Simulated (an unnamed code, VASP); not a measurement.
This is a calculation of Fe3Ge for the unnamed code.

input.yaml

```yaml
crystal:
  lattice:
    - [0.0, 2.8755854299, 2.8755854299]
    - [2.8755854299, 0.0, 2.8755854299]
    - [2.8755854299, 2.8755854299, 0.0]
  atoms:
    - { symbol: Ge, position: [0.000822, 0.008863, 0.001871] }
    - { symbol: Fe, position: [0.752855, 0.753008, 0.745026], spin: 3.0 }
    - { symbol: Fe, position: [0.24436, 0.258743, 0.251324], spin: 3.0 }
    - { symbol: Fe, position: [0.499382, 0.50946, 0.494051], spin: 3.0 }
kpoints:
  mp_grid: { grid: [8, 8, 8] }
scf:
  occupations: { method: fermi_dirac, width: 0.05 }
hamiltonian:
  xc: pbesol
  pseudopotentials: { kind: all_electron, lapw: { basis_error: 0.001 } }
magnetization:
  spin_polarized: true
output:
  forces: true
  stress: true
  eigenvalues: true
  populations: true
```

Potentials or basis: all-electron LAPW, scalar-relativistic.

Launch:

```bash
$ dft run input.yaml --threads 4 --pin off --max-ram 12288MiB --backend cpu --events-out ev --progress --plain --runs-dir out
```

Question: Set up the same calculation for VASP 6.6.1. Potentials there: VASP PAW PBE potentials, release 64 (Ge_d, Fe).

Answer: As run (the cutoff follows the program's own potentials):

INCAR

```
SYSTEM = Fe3Ge
ALGO = Normal ; EDIFF = 1E-7
ENCUT = 520 ; GGA = PS
ISIF = 2 ; ISMEAR = -1
ISPIN = 2 ; KPAR = 2
LASPH = .TRUE. ; LCHARG = .TRUE.
LMAXMIX = 4 ; LORBIT = 11
LREAL = .FALSE. ; LVHAR = .TRUE.
LWAVE = .FALSE. ; MAGMOM = 0 3 3 3
NBANDS = 31 ; NELM = 150
PREC = Accurate ; SIGMA = 0.05
```

Contents of KPOINTS:

```
k-points
0
G
  8 8 8
  0 0 0
```

File POSCAR:

```
Fe3Ge
1.0
    0.0000000000      2.8755854299      2.8755854299
    2.8755854299      0.0000000000      2.8755854299
    2.8755854299      2.8755854299      0.0000000000
Ge Fe
1 3
Direct
    0.0008220000      0.0088630000      0.0018710000
    0.7528550000      0.7530080000      0.7450260000
    0.2443600000      0.2587430000      0.2513240000
    0.4993820000      0.5094600000      0.4940510000
```

Potentials or basis: VASP PAW PBE potentials, release 64 (Ge_d, Fe).

The run is started by

```sh
$ cat potpaw_PBE.64/Ge_d/POTCAR potpaw_PBE.64/Fe/POTCAR > POTCAR
$ mpirun -np 2 vasp_std > vasp.out
```

Both were run:

|  | VASP | unnamed code | unnamed code less VASP |
| --- | --- | --- | --- |
| gap on the k mesh at the Fermi level (eV) | none | none | - |
| pressure (GPa) | -10.6 | -10.9 | -0.23 |
| traceless stress, the component that is largest in VASP (GPa) | 0.06 | 0.07 | +0.010 |
| rms of the force components (eV/Å) | 0.112 | 0.111 | -0.0010 |
| net moment per atom (μB) | 1.42 | 1.42 | -0.004 |
| size of the moment on the site where the two differ most (μB) | 2.54 | 2.58 | +0.039 |

VASP's potentials were made for PBE, not for PBEsol. Site moments also hang on the region over which each program counts them. Atom by atom the forces differ by 0.001 eV/Å (rms over components). A gap of «none» marks a metal or a gap that the smearing closes. The unnamed code ran all-electron here, and VASP with PAW potentials.

How long it took:

- unnamed code: 5.2 min of wall time on 4 threads of an Arm Neoverse V1, started by `dft run input.yaml --threads 4 --pin off --max-ram 12288MiB --backend cpu --events-out ev --progress --plain --runs-dir out`.

Each time is that of a single run on a host shared with other jobs, which can slow it. A time includes anything else that the run computed. The unnamed code was a development build. These times show the scale of the cost.
